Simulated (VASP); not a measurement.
Si, 4 atoms in the cell. The structure is hexagonal, space group P6_3/mmc (No. 194). The conventional cell has a = 3.851 Å, b = 3.851 Å, c = 6.366 Å, α = 90.00°, β = 90.00°, γ = 120.00°. Si (site symmetry 3m) has 4 Si at 2.36 to 2.38 Å within 3.1 Å. This isn't the form of Si at room conditions, which is diamond.

| Item | Value |
| --- | --- |
| Program | VASP 6.6.1 |
| Task | single point |
| Functional | PBE |
| Potentials or basis | VASP PAW PBE potentials, release 64 (Si) |
| Cutoff | 520 eV |
| k mesh | 12 × 12 × 6 |
| Occupations | gaussian, width 0.01 eV |
| Spin | no spin polarisation |
| Dipole correction | no |
| Further INCAR settings | ALGO = Normal; EDIFF = 1e-06; NBANDS = 16 |

Potentials or basis: VASP PAW PBE potentials, release 64 (Si).

Launch:

```console
$ cat potpaw_PBE.64/Si/POTCAR > POTCAR
$ mpirun -np 1 vasp_std > vasp.out
```

Hardware: 1 thread of Intel(R) Xeon(R) 6975P-C (Granite Rapids), on a shared host.

Q: Estimate the wall time of this run.

A: Wall time 34 s on 1 thread of Intel(R) Xeon(R) 6975P-C (Granite Rapids) (shared host), peak memory 0.22 GiB. Counts: scf iterations 13, k points 76.
